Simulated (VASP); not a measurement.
# NaF (F-43m) in VASP: relaxation of cell and atoms with r2SCAN

Aim: the relaxation of cell and atoms of NaF with r2SCAN.

All numbers are computed with VASP 6.6.1; they aren't measurements. Logs are shortened: lines on timing, memory, paths and dates and some standing lists are left out, and cuts for length are marked.

## 1. The cell of the first run

The structure is cubic, space group F-43m (No. 216). The conventional cell has a = 5.154 Å, b = 5.154 Å, c = 5.154 Å, α = 90.00°, β = 90.00°, γ = 90.00°. Within 3.0 Å of Na (site symmetry -43m) lie 4 F at 2.23 Å. Within 3.0 Å of F (site symmetry -43m) lie 4 Na at 2.23 Å.

## 2. Relaxation of cell and atoms, r2SCAN

POSCAR reads:

```
NaF
1.0
    0.0000000000      2.5770889018      2.5770889018
    2.5770889018      0.0000000000      2.5770889018
    2.5770889018      2.5770889018      0.0000000000
Na F
1 1
Direct
    0.0000000000      0.0000000000      0.0000000000
    0.2500000000      0.2500000000      0.2500000000
```

INCAR.step1 reads:

```
SYSTEM = NaF
  PREC = Accurate
  ENCUT = 1250
  ISMEAR = -1
  SIGMA = 0.02
  LREAL = .FALSE.
  LASPH = .TRUE.
  NELM = 120
  GGA = PE
  ALGO = Normal
  EDIFF = 1E-5
  LWAVE = .TRUE.
  LCHARG = .FALSE.
  GGA_COMPAT = .FALSE.
  IBRION = 2
  ISIF = 3
  EDIFFG = -0.005
  NELMIN = 4
  NSW = 100
```

INCAR.step2 reads:

```
SYSTEM = NaF
  PREC = Accurate
  ENCUT = 1250
  EDIFF = 1E-7
  ISMEAR = -1
  SIGMA = 0.02
  LREAL = .FALSE.
  LASPH = .TRUE.
  NELM = 120
  ALGO = Normal
  ISIF = 3
  LWAVE = .FALSE.
  LCHARG = .FALSE.
  METAGGA = R2SCAN
  LMIXTAU = .TRUE.
  IBRION = 2
  NSW = 80
  EDIFFG = -0.005
  ISTART = 1
  GGA_COMPAT = .FALSE.
  NELMIN = 4
```

KPOINTS reads:

```
regular mesh
0
G
  8 8 8
  0 0 0
```

Potentials or basis: VASP PAW PBE potentials, release 64 (Na_sv, F).

Launch:

```
$ cat potpaw_PBE.64/Na_sv/POTCAR potpaw_PBE.64/F/POTCAR > POTCAR
$ cp INCAR.step1 INCAR
$ mpirun -np 1 vasp_std > vasp.out
$ cp INCAR.step2 INCAR
$ mpirun -np 1 vasp_std > vasp.out
```

OUTCAR:

```text
SYSTEM = NaF
   PREC = Accurate
   ENCUT = 1250
   EDIFF = 1E-7
   ISMEAR = -1
   LREAL = .FALSE.
   LASPH = .TRUE.
   NELM = 120
   ISIF = 3
   METAGGA = R2SCAN
   IBRION = 2
   NSW = 80
   EDIFFG = -0.005
   ISTART = 1
   NELMIN = 4

 ion  position               nearest neighbor table
   1  0.000  0.000  0.000-
   2  0.250  0.250  0.250-

  LATTYP: Found a face centered cubic cell.
 ALAT       =     5.1541778036

  Lattice vectors:

 A1 = (   0.0000000000,   2.5770889018,   2.5770889018)
 A2 = (   2.5770889018,   0.0000000000,   2.5770889018)
 A3 = (   2.5770889018,   2.5770889018,   0.0000000000)

Analysis of symmetry for initial positions (statically):
=====================================================================
 Subroutine PRICEL returns:
 Original cell was already a primitive cell.

 Routine SETGRP: Setting up the symmetry group for a
 face centered cubic supercell.

 Subroutine GETGRP returns: Found 24 space group operations
 (whereof 24 operations were pure point group operations)
 out of a pool of 48 trial point group operations.

The static configuration has the point symmetry T_d .

Analysis of symmetry for dynamics (positions and initial velocities):
=====================================================================
 Subroutine PRICEL returns:
 Original cell was already a primitive cell.

 Routine SETGRP: Setting up the symmetry group for a
 face centered cubic supercell.

 Subroutine GETGRP returns: Found 24 space group operations
 (whereof 24 operations were pure point group operations)
 out of a pool of 48 trial point group operations.

The dynamic configuration has the point symmetry T_d .

 Subroutine INISYM returns: Found 24 space group operations
 (whereof 24 operations are pure point group operations),
 and found     1 'primitive' translations

----------------------------------------------------------------------------------------

                                     Primitive cell

  volume of cell :      34.2309

  direct lattice vectors                    reciprocal lattice vectors
     0.000000000  2.577088902  2.577088902    -0.194017366  0.194017366  0.194017366
     2.577088902  0.000000000  2.577088902     0.194017366 -0.194017366  0.194017366
     2.577088902  2.577088902  0.000000000     0.194017366  0.194017366 -0.194017366

  length of vectors
     3.644554076  3.644554076  3.644554076     0.336047935  0.336047935  0.336047935

  position of ions in fractional coordinates (direct lattice)
     0.000000000  0.000000000  0.000000000
     0.250000000  0.250000000  0.250000000

  ion indices of the primitive-cell ions
   primitive index   ion index
                 1           1
                 2           2

----------------------------------------------------------------------------------------

 KPOINTS: regular mesh

Automatic generation of k-mesh.
 Grid dimensions read from file:
 generate k-points for:    8    8    8

 Generating k-lattice:

  Cartesian coordinates                     Fractional coordinates (reciprocal lattice)
    -0.024252171  0.024252171  0.024252171     0.125000000  0.000000000  0.000000000
     0.024252171 -0.024252171  0.024252171     0.000000000  0.125000000  0.000000000
     0.024252171  0.024252171 -0.024252171     0.000000000  0.000000000  0.125000000

  Length of vectors
     0.042005992  0.042005992  0.042005992

  Shift w.r.t. Gamma in fractional coordinates (k-lattice)
     0.000000000  0.000000000  0.000000000

 Subroutine IBZKPT returns following result:
 ===========================================

 Found     29 irreducible k-points:

 Following reciprocal coordinates:
            Coordinates               Weight
  0.000000  0.000000  0.000000      1.000000
  0.125000  0.000000  0.000000      8.000000
  0.250000  0.000000  0.000000      8.000000
  0.375000  0.000000  0.000000      8.000000
  0.500000  0.000000  0.000000      4.000000
  0.125000  0.125000  0.000000      6.000000
[... 16 lines left out ...]
  0.500000  0.250000  0.125000     48.000000
 -0.375000  0.250000  0.125000     24.000000
 [... further k-points ...]
   k-points           NKPTS =     29   k-points in BZ     NKDIM =     29   number of bands    NBANDS=     12
   number of dos      NEDOS =    301   number of ions     NIONS =      2
   total plane-waves  NPLWV =  74088
   dimension x,y,z NGX =    42 NGY =   42 NGZ =   42
   dimension x,y,z NGXF=    84 NGYF=   84 NGZF=   84
   ions per type =               1   1
   NGX,Y,Z   is equivalent  to a cutoff of  19.16, 19.16, 19.16 a.u.
   NGXF,Y,Z  is equivalent  to a cutoff of  38.32, 38.32, 38.32 a.u.
 SYSTEM =  NaF
   PREC   = accura    normal or accurate (medium, high low for compatibility)
   ISTART =      1    job   : 0-new  1-cont  2-samecut
   ICHARG =      0    charge: 1-file 2-atom 10-const
   ISPIN  =      1    spin polarized calculation?
   LNONCOLLINEAR =      F non collinear calculations
   LSORBIT =      F    spin-orbit coupling
   LASPH  =      T    aspherical Exc in radial PAW
   ENCUT  = 1250.0 eV  91.87 Ry    9.59 a.u.  10.51 10.51 10.51*2*pi/ulx,y,z
   NELM   =    120;   NELMIN=  4; NELMDL=  0     # of ELM steps
   EDIFF  = 0.1E-06   stopping-criterion for ELM
   LREAL  =      F    real-space projection
   EDIFFG = -.5E-02   stopping-criterion for IOM
   NSW    =     80    number of steps for IOM
   IBRION =      2    ionic relax: 0-MD 1-quasi-New 2-CG
   NFREE  =      1    steps in history (QN), initial steepest desc. (CG)
   ISIF   =      3    stress and relaxation
   ISYM   =      2    0-nonsym 1-usesym 2-fastsym
   POTIM  = 0.5000    time-step for ionic-motion
   TEBEG  =    0.0;   TEEND  =   0.0 temperature during run
   PSTRESS=    0.0 pullay stress
   NELECT =      16.0000    total number of electrons
   NUPDOWN=      -1.0000    fix difference up-down
   EMIN   =  10.00;   EMAX   =-10.00  energy-range for DOS
   EFERMI =   0.00;   METHOD = LEGACY
   ISMEAR =    -1;   SIGMA  =   0.02  broadening in eV -4-tet -1-fermi 0-gaus
   EFERMI_NEDOS =   21; number of points for ismear=-14 and -15
   IALGO  =     38    algorithm
   IMIX   =      4    mixing-type and parameters
     AMIX     =   0.40;   BMIX     =  1.00
     AMIX_MAG =   1.60;   BMIX_MAG =  1.00
  volume/ion in A,a.u.               =      17.12       115.50
  Fermi-wavevector in a.u.,A,eV,Ry     =   1.270502  2.400901 21.962196  1.614176
  Thomas-Fermi vector in A             =   2.403486
   LORBIT       =      0    0 simple, 1 ext, 2 COOP (PROOUT), +10 PAW based schemes
   METAGGA = R2SCAN    functional components
   LHFCALC =     F    Hartree Fock is set to
   AEXX    =    0.0000 exact exchange contribution
   IVDW    =     0    specifies the selected vdW correction
   LEPSILON=     F    determine dielectric tensor
   LRPA    =     F    only Hartree local field effects (RPA)
 conjugate gradient relaxation of ions
 non-spin polarized calculation
  energy-cutoff  :     1250.00
  volume of cell :       34.23
 maximum number of plane-waves:      3479
   NGX = 21   NGY = 21   NGZ = 21

--------------------------------------- Ionic step        1  -------------------------------------------

 number of electron      16.0000000 magnetization

 Free energy of the ion-electron system (eV)
  ---------------------------------------------------
  ext. energy  EPLUGINS =         0.00000000
  ---------------------------------------------------
  free energy    TOTEN  =       -12.28464078 eV

  energy without entropy =      -12.28464078  energy(sigma->0) =      -12.28464078

------------------------ aborting loop because EDIFF is reached ----------------------------------------

  FORCE on cell =-STRESS in cart. coord.  units (eV):
  Direction    XX          YY          ZZ          XY          YZ          ZX
  --------------------------------------------------------------------------------------
  -------------------------------------------------------------------------------------
  Total       -0.3856834     -0.3856834     -0.3856834     -0.0000000     -0.0000000      0.0000000
  in kB      -18.0519155    -18.0519155    -18.0519155     -0.0000000     -0.0000000      0.0000000
  external PRESSURE =     -18.0519155 kB  Pullay stress =       0.0000000 kB
[... 57 lines left out ...]
  energy  without entropy=      -12.2927167388  energy(sigma->0) =      -12.29271674

--------------------------------------- Ionic step        3  -------------------------------------------

 number of electron      16.0000002 magnetization

 Free energy of the ion-electron system (eV)
  ---------------------------------------------------
  ext. energy  EPLUGINS =         0.00000000
  ---------------------------------------------------
  free energy    TOTEN  =       -12.29509461 eV

  energy without entropy =      -12.29509461  energy(sigma->0) =      -12.29509461

 E-fermi :  -3.1475     XC(G=0):  -8.0483

 val. band max:       -3.6924956701   @ k =   0.0000   0.0000   0.0000
 cond. band min:       2.5566522736   @ k =   0.0000   0.0000   0.0000
 fundamental gap:      6.2491479437
 Fermi energy:        -3.1475433637

 k-point     1 :       0.0000    0.0000    0.0000
  band No.  band energies     occupation
      1     -52.6782      2.00000
      2     -23.5598      2.00000
      3     -23.0891      2.00000
      4     -23.0891      2.00000
      5     -23.0891      2.00000
      6      -3.6925      2.00000
      7      -3.6925      2.00000
      8      -3.6925      2.00000
      9       2.5567      0.00000
     10      16.7776      0.00000
     11      16.7776      0.00000
     12      16.7776      0.00000
[... 331 lines left out ...]
 k-point    24 :      -0.3750    0.2500    0.1250
  band No.  band energies     occupation
      1     -52.6731      2.00000
      2     -24.0194      2.00000
      3     -23.1252      2.00000
      4     -23.1067      2.00000
      5     -22.5469      2.00000
      6      -4.3611      2.00000
      7      -3.9447      2.00000
      8      -3.7756      2.00000
      9       7.1010      0.00000
     10       8.7096      0.00000
     11      12.1815      0.00000
     12      14.0712      0.00000

 [... further k-points ...]
[... 5 lines left out ...]
  --------------------------------------------------------------------------------------
  -------------------------------------------------------------------------------------
  Total       -0.0087981     -0.0087981     -0.0087981      0.0000000     -0.0000000     -0.0000000
  in kB       -0.4338232     -0.4338232     -0.4338232      0.0000000     -0.0000000     -0.0000000
  external PRESSURE =      -0.4338232 kB  Pullay stress =       0.0000000 kB
[... 17 lines left out ...]
  FREE ENERGIE OF THE ION-ELECTRON SYSTEM (eV)
  ---------------------------------------------------
  free  energy   TOTEN  =       -12.2950946118 eV

  energy  without entropy=      -12.2950946118  energy(sigma->0) =      -12.29509461

 reached required accuracy - stopping structural energy minimisation
```

Wall time 4.6 min (1 thread of Intel Xeon 6975P-C (Granite Rapids), shared host); peak memory 0.29 GiB.

Results:

- Free energy: -12.2951 eV
- Relaxed volume: 16.25 Å³/atom
- Relaxed cell: a = 3.582 Å, b = 3.582 Å, c = 3.582 Å, α = 60.00°, β = 60.00°, γ = 60.00°
- Space group after relaxing (to 0.1 Å): F-43m (No. 216)
- Energy gained by relaxing: 5.2 meV/atom
- Ionic steps: 3
- Pressure after relaxing: 0.0 GPa
- Band gap on the k mesh: 6.25 eV

The path:
| step | energy change (eV) | largest force (eV/Å) | pressure (GPa) | volume (Å³) |
| --- | --- | --- | --- | --- |
| 1 | 0.0000 | 0.0000 | -1.81 | 34.23 |
| 2 | -0.0081 | 0.0000 | -0.91 | 33.28 |
| 3 | -0.0105 | 0.0000 | -0.04 | 32.49 |

Final structure:
```
Na F
1.0
     0.00000    2.53271    2.53271
     2.53271    0.00000    2.53271
     2.53271    2.53271    0.00000
Na F
1 1
Direct
  0.00000 0.00000 0.00000
  0.25000 0.25000 0.25000
```

Caveat: the structure was generated, so it needn't be the stable form of NaF; the PAW data sets were made with another functional, which shifts forces and pressure a little. A k mesh can miss the band edges.
